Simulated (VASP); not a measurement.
A run of VASP 6.6.1:

File INCAR:

```
SYSTEM = Sn8O15
ALGO = Normal ; EDIFF = 1E-6
ENCUT = 520 ; GGA = PE
GGA_COMPAT = .False. ; ISIF = 2
ISMEAR = 0 ; LASPH = .True.
LCHARG = .False. ; LREAL = .False.
LWAVE = .False. ; NBANDS = 118
NELECT = 200.0 ; NELM = 120
PREC = Accurate ; SIGMA = 0.01
```

The input KPOINTS:

```
Automatic mesh
0
Gamma
  1 1 1
  0.25 0.25 0.25
```

POSCAR

```
Sn8O15
1.0
    4.8274600320      4.8274600320      0.0000000000
   -4.8274600320      4.8274600320      0.0000000000
    0.0000000000      0.0000000000      6.4759066843
Sn O
8 15
Direct
   -0.0182486486      0.4998117881      0.2305279104
    0.5001379269     -0.0015825442      0.2507322574
    0.0053003339     -0.0000802756     -0.0010061838
    0.4825077970      0.4982518242     -0.0009135833
   -0.0197228819      0.5002418070      0.7673288569
    0.5010541205     -0.0009430173      0.7475064609
    0.0025520366     -0.0014502663      0.4991657234
    0.5322374824      0.4998802557      0.4991462669
    0.0137828569      0.7997655749      0.2510697250
    0.4957659963      0.3100596047      0.2564119332
    0.0017789305      0.1991175388      0.2521852869
    0.4805365771      0.6871579912      0.2563559748
    0.3103991838      0.0049735014     -0.0012439132
    0.7861957808      0.5074807602     -0.0005116783
    0.1821905295      0.4921001819     -0.0017082917
    0.6971572403     -0.0057568451     -0.0002858293
    0.0127988403      0.8001404697      0.7468207296
    0.4968038138      0.3099748747      0.7424355490
    0.0015984970      0.1991648402      0.7463725609
    0.4857429196      0.6876759556      0.7420179415
    0.3071272572      0.0062593105      0.4993332735
    0.8342263892      0.5051556126      0.4985524609
    0.6966857544     -0.0084539214      0.4987037443
```

Potentials or basis: VASP PAW PBE potentials, release 64 (Sn_d, O).

Command:

```console
$ cat potpaw_PBE.64/Sn_d/POTCAR potpaw_PBE.64/O/POTCAR > POTCAR
$ mpirun -np 1 vasp_std > vasp.out
```

Hardware: 1 thread of Intel Xeon 8481C, with other jobs on the host.

Question: How long does it take, and how much memory?

Answer: Wall time 7.1 min on 1 thread of Intel Xeon 8481C, with other jobs on the host, peak memory 0.38 GiB. Counts: scf iterations 16, k points 4.
